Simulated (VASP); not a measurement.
# NbH2 (Fm-3m) in VASP: elastic constants with PBEsol

Aim: the elastic constants of NbH2 with PBEsol.

Program: VASP 6.6.1. These are calculated values, not measurements. Logs are shortened: lines on timing, memory, paths and dates and some standing lists are left out, and cuts for length are marked.

## (1) The cell of the first run

The structure is cubic, space group Fm-3m (No. 225). Conventional cell: a = 4.417 Å, b = 4.417 Å, c = 4.417 Å, α = 90.00°, β = 90.00°, γ = 90.00°. Nb (site symmetry m-3m) has 8 H at 1.91 Å within 2.5 Å. H (site symmetry -43m) has 4 Nb at 1.91 Å and 6 H at 2.21 Å within 2.5 Å.

## (2) Elastic constants, PBEsol

File INCAR:

```
SYSTEM = NbH2
PREC = Accurate
ENCUT = 600
EDIFF = 1E-8
ISMEAR = -1
SIGMA = 0.05
LREAL = .FALSE.
LASPH = .TRUE.
NELM = 100
ALGO = Normal
ISIF = 3
LWAVE = .FALSE.
LCHARG = .FALSE.
GGA = PS
NBANDS = 14
IBRION = 6
NFREE = 2
POTIM = 0.015
NSW = 1
```

File KPOINTS:

```
Automatic mesh
0
G
  16 16 16
  0 0 0
```

File POSCAR:

```
NbH2
1.0
    0.0000000000      2.2084677270      2.2084677270
    2.2084677270      0.0000000000      2.2084677270
    2.2084677270      2.2084677270      0.0000000000
Nb H
1 2
Direct
    0.0000000000      0.0000000000      0.0000000000
    0.2500000000      0.2500000000      0.2500000000
    0.7500000000      0.7500000000      0.7500000000
```

Potentials or basis: VASP PAW PBE potentials, release 64 (Nb_sv, H).

Started as:

```sh
$ cat potpaw_PBE.64/Nb_sv/POTCAR potpaw_PBE.64/H/POTCAR > POTCAR
$ mpirun -np 1 vasp_std > vasp.out
```

OUTCAR:

```text
SYSTEM = NbH2
   PREC = Accurate
   ENCUT = 600
   EDIFF = 1E-8
   ISMEAR = -1
   LREAL = .FALSE.
   LASPH = .TRUE.
   NELM = 100
   ISIF = 3
   GGA = PS
   IBRION = 6
   NFREE = 2
   POTIM = 0.015
   NSW = 1

 ion  position               nearest neighbor table
   1  0.000  0.000  0.000-   3 1.91   3 1.91   3 1.91   2 1.91   2 1.91   2 1.91   3 1.91   2 1.91

   2  0.250  0.250  0.250-   1 1.91   1 1.91   1 1.91   1 1.91
   3  0.750  0.750  0.750-   1 1.91   1 1.91   1 1.91   1 1.91

  LATTYP: Found a face centered cubic cell.
 ALAT       =     4.4169354540

  Lattice vectors:

 A1 = (   0.0000000000,   2.2084677270,   2.2084677270)
 A2 = (   2.2084677270,   0.0000000000,   2.2084677270)
 A3 = (   2.2084677270,   2.2084677270,   0.0000000000)

Analysis of symmetry for initial positions (statically):
=====================================================================
 Subroutine PRICEL returns:
 Original cell was already a primitive cell.

 Routine SETGRP: Setting up the symmetry group for a
 face centered cubic supercell.

 Subroutine GETGRP returns: Found 48 space group operations
 (whereof 48 operations were pure point group operations)
 out of a pool of 48 trial point group operations.

The static configuration has the point symmetry O_h .

Analysis of symmetry for dynamics (positions and initial velocities):
=====================================================================
 Subroutine PRICEL returns:
 Original cell was already a primitive cell.

 Routine SETGRP: Setting up the symmetry group for a
 face centered cubic supercell.

 Subroutine GETGRP returns: Found 48 space group operations
 (whereof 48 operations were pure point group operations)
 out of a pool of 48 trial point group operations.

The dynamic configuration has the point symmetry O_h .

 Subroutine INISYM returns: Found 48 space group operations
 (whereof 48 operations are pure point group operations),
 and found     1 'primitive' translations

----------------------------------------------------------------------------------------

                                     Primitive cell

  volume of cell :      21.5429

  direct lattice vectors                    reciprocal lattice vectors
     0.000000000  2.208467727  2.208467727    -0.226401316  0.226401316  0.226401316
     2.208467727  0.000000000  2.208467727     0.226401316 -0.226401316  0.226401316
     2.208467727  2.208467727  0.000000000     0.226401316  0.226401316 -0.226401316

  length of vectors
     3.123245012  3.123245012  3.123245012     0.392138582  0.392138582  0.392138582

  position of ions in fractional coordinates (direct lattice)
     0.000000000  0.000000000  0.000000000
     0.250000000  0.250000000  0.250000000
     0.750000000  0.750000000  0.750000000

  ion indices of the primitive-cell ions
   primitive index   ion index
                 1           1
                 2           2
                 3           3

----------------------------------------------------------------------------------------

 KPOINTS: Automatic mesh

Automatic generation of k-mesh.
 Grid dimensions read from file:
 generate k-points for:   16   16   16

 Generating k-lattice:

  Cartesian coordinates                     Fractional coordinates (reciprocal lattice)
    -0.014150082  0.014150082  0.014150082     0.062500000  0.000000000  0.000000000
[... 112 lines left out ...]
  FORCE on cell =-STRESS in cart. coord.  units (eV):
  Direction    XX          YY          ZZ          XY          YZ          ZX
  --------------------------------------------------------------------------------------
  -------------------------------------------------------------------------------------
  Total        1.9554603      1.9554603      1.9554603      0.0000000      0.0000000     -0.0000000
  in kB      145.4308107    145.4308107    145.4308107      0.0000000      0.0000000     -0.0000000
  external PRESSURE =     145.4308107 kB  Pullay stress =       0.0000000 kB
[... 92 lines left out ...]
  FREE ENERGIE OF THE ION-ELECTRON SYSTEM (eV)
  ---------------------------------------------------
  free  energy   TOTEN  =       -18.4076524190 eV

  energy  without entropy=      -18.4010253898  energy(sigma->0) =      -18.40433890

[... ionic steps 4 to 14 ...]

--------------------------------------- Ionic step       15  -------------------------------------------

 number of electron      15.0000001 magnetization

------------------------ aborting loop because EDIFF is reached ----------------------------------------
[... 69 lines left out ...]
--------------------------------------- Ionic step       17  -------------------------------------------

 number of electron      15.0000001 magnetization

 Free energy of the ion-electron system (eV)
  ---------------------------------------------------
  ext. energy  EPLUGINS =         0.00000000
  ---------------------------------------------------
  free energy    TOTEN  =       -18.44172489 eV

  energy without entropy =      -18.43501388  energy(sigma->0) =      -18.43836939

 E-fermi :  11.1147     XC(G=0): -12.6482

 val. band max:       11.1035357450   @ k =   0.2500   0.1875   0.0625
 cond. band min:      11.1157993002   @ k =   0.0625   0.2500   0.1875
 fundamental gap:      0.0122635552
 Fermi energy:        11.1147364872

 k-point     1 :       0.0000    0.0000    0.0000
  band No.  band energies     occupation
      1     -44.1004      2.00000
      2     -19.8058      2.00000
      3     -19.8036      2.00000
      4     -19.8015      2.00000
      5      -0.1079      2.00000
      6       9.5556      2.00000
      7       9.5666      2.00000
      8       9.5765      2.00000
      9       9.8976      2.00000
     10      12.5581      0.00000
     11      12.5582      0.00000
     12      23.9888      0.00000
     13      24.8215      0.00000
     14      24.8563      0.00000
[... 377 lines left out ...]
      1     -44.0874      2.00000
      2     -19.8990      2.00000
      3     -19.8289      2.00000
      4     -19.8097      2.00000
      5       0.2114      2.00000
      6       7.6235      2.00000
      7       9.7241      2.00000
      8       9.7545      2.00000
      9      12.2113      0.00000
     10      12.2838      0.00000
     11      12.5485      0.00000
     12      21.9898      0.00000
     13      25.1042      0.00000
     14      25.6502      0.00000

 [... further k-points ...]
[... 5 lines left out ...]
  --------------------------------------------------------------------------------------
  -------------------------------------------------------------------------------------
  Total        1.9553469      1.9575336      1.9575336      0.0000000      0.0996617      0.0000000
  in kB      145.4223770    145.5850006    145.5850006      0.0000000      7.4120076      0.0000000
  external PRESSURE =     145.5307928 kB  Pullay stress =       0.0000000 kB
[... 18 lines left out ...]
  FREE ENERGIE OF THE ION-ELECTRON SYSTEM (eV)
  ---------------------------------------------------
  free  energy   TOTEN  =       -18.4417248945 eV

  energy  without entropy=      -18.4350138756  energy(sigma->0) =      -18.43836939

 INTERNAL STRAIN TENSORS FROM STRAINED CELLS
 ============================================

 INTERNAL STRAIN TENSOR FOR ION    1 for displacements in x,y,z  (eV/Angst):
          X           Y           Z          XY          YZ          ZX
  --------------------------------------------------------------------------------
  x     0.00000     0.00000    -0.00000     0.00000     0.00000    -0.00000
  y    -0.00000     0.00000     0.00000    -0.00000     0.00000    -0.00000
  z     0.00000    -0.00000     0.00000     0.00000     0.00000     0.00000

 INTERNAL STRAIN TENSORS FROM DISPLACED ATOMS
 ============================================

 INTERNAL STRAIN TENSOR FOR ION    1 for displacements in x,y,z  (eV/Angst):
          X           Y           Z          XY          YZ          ZX
  --------------------------------------------------------------------------------
  x     0.00000     0.00000     0.00000     0.00000     0.00000     0.00000
  y     0.00000     0.00000     0.00000     0.00000     0.00000     0.00000
  z     0.00000     0.00000     0.00000     0.00000     0.00000     0.00000

 INTERNAL STRAIN TENSOR FOR ION    3 for displacements in x,y,z  (eV/Angst):
          X           Y           Z          XY          YZ          ZX
  --------------------------------------------------------------------------------
  x     0.00000    -0.00000    -0.00000     0.00000     6.63517     0.00000
  y    -0.00000     0.00000    -0.00000     0.00000     0.00000     6.63517
  z    -0.00000    -0.00000     0.00000     6.63517     0.00000     0.00000

 Eigenvectors and eigenvalues of the dynamical matrix
 ----------------------------------------------------

   1 f  =   42.208297 THz   265.202552 2PiTHz 1407.917240 cm-1   174.559412 meV
             X         Y         Z           dx          dy          dz
      0.000000  0.000000  0.000000     0.000000    0.000000   -0.000000
      1.104234  1.104234  1.104234    -0.612544    0.353255    0.000000
      3.312702  3.312702  3.312702     0.612544   -0.353255   -0.000000
[... 43 lines left out ...]
   9 f/i=    0.002900 THz     0.018219 2PiTHz    0.096723 cm-1     0.011992 meV
             X         Y         Z           dx          dy          dz
      0.000000  0.000000  0.000000     0.618491   -0.447182    0.629604
      1.104234  1.104234  1.104234     0.064201   -0.046418    0.065354
      3.312702  3.312702  3.312702     0.064201   -0.046418    0.065354

--------------------------------------------------------------------------------------------------------

 ELASTIC MODULI CONTR FROM IONIC RELAXATION (kBar)
 Direction    XX          YY          ZZ          XY          YZ          ZX
 --------------------------------------------------------------------------------
 XX          -0.0000     -0.0000     -0.0000      0.0000      0.0000      0.0000
 YY          -0.0000     -0.0000     -0.0000      0.0000      0.0000      0.0000
 ZZ          -0.0000     -0.0000     -0.0000      0.0000      0.0000      0.0000
 XY           0.0000      0.0000     -0.0000   -898.3545     -0.0000      0.0000
 YZ           0.0000      0.0000      0.0000     -0.0000   -898.3545     -0.0000
 ZX           0.0000      0.0000      0.0000      0.0000     -0.0000   -898.3545
 --------------------------------------------------------------------------------

 TOTAL ELASTIC MODULI (kBar)
 Direction    XX          YY          ZZ          XY          YZ          ZX
 --------------------------------------------------------------------------------
 XX        3403.6061   1827.5980   1827.5980      0.0000     -0.0000     -0.0000
 YY        1827.5980   3403.6061   1827.5980     -0.0000      0.0000      0.0000
 ZZ        1827.5980   1827.5980   3403.6061     -0.0000      0.0000      0.0000
 XY           0.0000     -0.0000     -0.0000   1023.9641     -0.0000      0.0000
 YZ          -0.0000      0.0000      0.0000     -0.0000   1023.9641     -0.0000
 ZX          -0.0000      0.0000      0.0000      0.0000     -0.0000   1023.9641
 --------------------------------------------------------------------------------
```

Wall time 24 min (1 thread of Intel Xeon 6975P-C (Granite Rapids), shared host); peak memory 0.75 GiB.

What came out:

```yaml
Elastic_constants_C11_C12_C44: 355, 197, 102 GPa
Voigt_bulk_modulus: 250 GPa
Highest_phonon_frequency_at_Γ: 1408 cm⁻¹
```

Phonon frequencies in cm⁻¹ (negative: imaginary):
```
              q point                          frequencies
(0.000, 0.000, 0.000)  0 0 0 1232 1232 1232 1408 1408 1408
```

Elastic tensor in Voigt notation (GPa, in the Cartesian axes of the cell as first typed):
```
355 197 197   0   0   0
197 355 197   0   0   0
197 197 355   0   0   0
  0   0   0 102   0   0
  0   0   0   0 102   0
  0   0   0   0   0 102
```

Clamped-ion elastic tensor (GPa):
```
355 197 197   0   0   0
197 355 197   0   0   0
197 197 355   0   0   0
  0   0   0 192   0   0
  0   0   0   0 192   0
  0   0   0   0   0 192
```

Note on the elastic constants: the cell is under a pressure of 14.5 GPa, the mean of the first three numbers on OUTCAR's first "in kB" line. With IBRION = 6, VASP's tables follow a convention in which the nine constants of the upper-left block (C11, C12, …, C33) lack the cell's pressure, while stability, moduli and sound speeds follow from the slopes of stress against strain, which include it. So 14.5 GPa was added to those nine, and the others, such as C44, are unchanged. That makes C11 355 GPa in place of 340, and the Voigt bulk modulus 250 GPa in place of 235. The table in the OUTCAR excerpt is as VASP printed it.

Caveat: the cell is under stress, which shifts elastic constants; the PAW data sets were made with another functional, which shifts forces and pressure a little.
